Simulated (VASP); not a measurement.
## B15N16 (a cell with a defect): single point with PBE

System: B15N16 (a cell with a defect).

```
B N
1.0
    -3.62411    3.62411   -3.62411
     3.62411    3.62411    3.62411
     3.62411   -3.62411   -3.62411
B N
15 16
Direct
  0.24235 0.24289 0.49247
  0.00111 0.25006 0.75776
  0.00017 0.49977 0.49995
  0.99925 0.75665 0.24937
  0.25434 0.99977 0.75591
  0.24424 0.49799 0.24406
  0.24944 0.75656 0.99901
  0.50017 0.99976 0.49994
  0.49265 0.24294 0.24225
  0.50017 0.49976 0.99999
  0.50771 0.74949 0.75066
  0.75613 0.99976 0.25418
  0.75790 0.24998 0.00086
  0.74597 0.50156 0.74583
  0.75083 0.74951 0.50750
  0.99745 0.99980 0.27262
  0.00291 0.27522 0.00273
  0.99958 0.50257 0.74837
  0.00081 0.74876 0.50339
  0.27291 0.99976 0.99726
  0.25183 0.25078 0.75443
  0.24577 0.49706 0.49662
  0.25143 0.75584 0.25127
  0.50500 0.99983 0.74877
  0.49541 0.24373 0.49522
  0.49672 0.49696 0.24551
  0.50361 0.74875 0.00063
  0.74892 0.99975 0.50479
  0.75462 0.25079 0.25167
  0.74850 0.50256 0.99933
  0.72753 0.72440 0.72729
```

```json
{
 "Program": "VASP 6.6.1",
 "Task": "single point",
 "Functional": "PBE",
 "Potentials or basis": "VASP PAW PBE potentials, release 64 (B, N)",
 "Cutoff": "520 eV",
 "k mesh": "1 × 1 × 1",
 "Occupations": "fermi-dirac, width 0.01 eV",
 "Spin": "collinear spin",
 "Fixed moment": "1 μB",
 "Dipole correction": "no",
 "Charge": "-2",
 "Further INCAR settings": "LREAL = Auto; ALGO = Normal; EDIFF = 1e-06; NBANDS = 88; NELECT = 127.0"
}
```

* Largest force: 0.031 eV/Å
* Net moment: 1.00 μB per cell
* Site moments: B -0.00, +0.00, -0.01 (each value once); N +0.14, +0.03, +0.01 (each value once) μB
* Valence electrons inside the program's atomic spheres: B 2.07, 2.10, 2.09, 2.11 (each value once); N 4.03, 3.98, 4.00 (each value once)

Forces in eV/Å, atoms in the order of the input:
```
B    0.010  0.019 -0.019
B   -0.013  0.007  0.014
B    0.005 -0.001 -0.006
B   -0.016 -0.007 -0.012
B   -0.007  0.009  0.023
B    0.013  0.011 -0.023
B   -0.007 -0.009 -0.026
B    0.006 -0.001 -0.007
B    0.009  0.012 -0.019
B    0.000 -0.001  0.002
B    0.018 -0.006  0.020
B    0.008 -0.007  0.027
B    0.018 -0.010  0.011
B   -0.013 -0.003 -0.028
B   -0.012  0.012  0.017
N   -0.005  0.002 -0.002
N   -0.010 -0.007 -0.002
N    0.007 -0.016  0.007
N    0.009  0.010  0.005
N    0.010 -0.007  0.009
N   -0.013 -0.008  0.007
N   -0.019  0.007 -0.005
N   -0.006 -0.002  0.015
N   -0.008 -0.006 -0.010
N    0.004 -0.001  0.021
N    0.016 -0.007 -0.009
N    0.013  0.006  0.004
N   -0.002  0.005 -0.010
N   -0.010 -0.010  0.010
N   -0.010  0.008 -0.009
N    0.006  0.000 -0.007
```

Run time: 62 s on 1 thread of AMD EPYC 9R45 96-Core Processor (Zen 5) (shared host), peak memory 0.35 GiB.

Caveat: the k points lie up to 1.23 Å⁻¹ apart; the cell carries a net charge on a neutralising background, which shifts energy and pressure; the total moment is fixed, so each spin has its own Fermi level.
